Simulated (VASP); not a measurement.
# TiO2: single point with r2SCAN+D3(BJ)

Crystal: TiO2.

```
CELL_PARAMETERS angstrom
2.70603 -2.70666 0.00000
2.70603 2.70666 0.00000
-2.63353 0.00000 4.79664
ATOMIC_POSITIONS crystal
Ti 0.13411 0.86589 0.25000
Ti 0.86589 0.13411 0.75000
O 0.33122 0.08876 0.66715
O 0.66878 0.91124 0.33285
O 0.91124 0.66878 0.83285
O 0.08876 0.33122 0.16715
```

- Program: VASP 6.6.1
- Task: single point
- Functional: r2SCAN
- Dispersion: D3(BJ)
- Potentials or basis: VASP PAW PBE potentials, release 64 (Ti_sv, O)
- Cutoff: 520 eV
- k mesh: 6 × 6 × 4
- Occupations: fermi-dirac, width 0.02 eV
- Spin: no spin polarisation

```json
{"Pressure": "-6.7 GPa", "Largest force": "0.200 eV/Å", "Band gap on the k mesh": "2.46 eV (least direct gap 2.81 eV)", "Dispersion energy per atom": "-0.104 eV"}
```

Forces on the atoms (eV/Å):
```
Ti   0.000  0.095  0.000
Ti   0.000 -0.095  0.000
O   -0.004 -0.030 -0.197
O    0.004  0.030  0.197
O    0.004 -0.030  0.197
O   -0.004  0.030 -0.197
```

Stress tensor (GPa, compression positive):
```
-6.66  0.00 -0.23
 0.00 -6.70  0.00
-0.23  0.00 -6.65
```

Levels at points of the mesh, in eV from the valence-band top:
```csv
k point,band 21,band 22,band 23,band 24,band 25,band 26,band 27,band 28
"(0.00, 0.00, 0.00)",-0.79,-0.76,-0.46,-0.45,2.46,3.18,4.21,4.22
"(0.50, 0.00, 0.00)",-1.86,-0.93,-0.91,-0.66,3.61,3.75,3.76,4.01
"(0.50, 0.50, 0.00)",-2.19,-1.89,-0.02,0.00,3.61,3.65,3.90,4.24
"(0.00, 0.00, 0.50)",-1.29,-1.29,-0.15,-0.15,2.81,2.81,4.05,4.05
"(0.50, 0.00, 0.50)",-1.89,-0.91,-0.91,-0.66,3.46,3.84,3.88,3.88
"(0.50, 0.50, 0.50)",-2.04,-2.04,-0.02,-0.02,3.63,3.63,4.07,4.07
```

Wall time 11 min on 1 thread of Intel Xeon 8259CL, on a shared host, peak memory 0.25 GiB.

Caveat: the cell stands under tension; the PAW data sets were made with another functional, which shifts forces and pressure a little. A k mesh can miss the band edges.
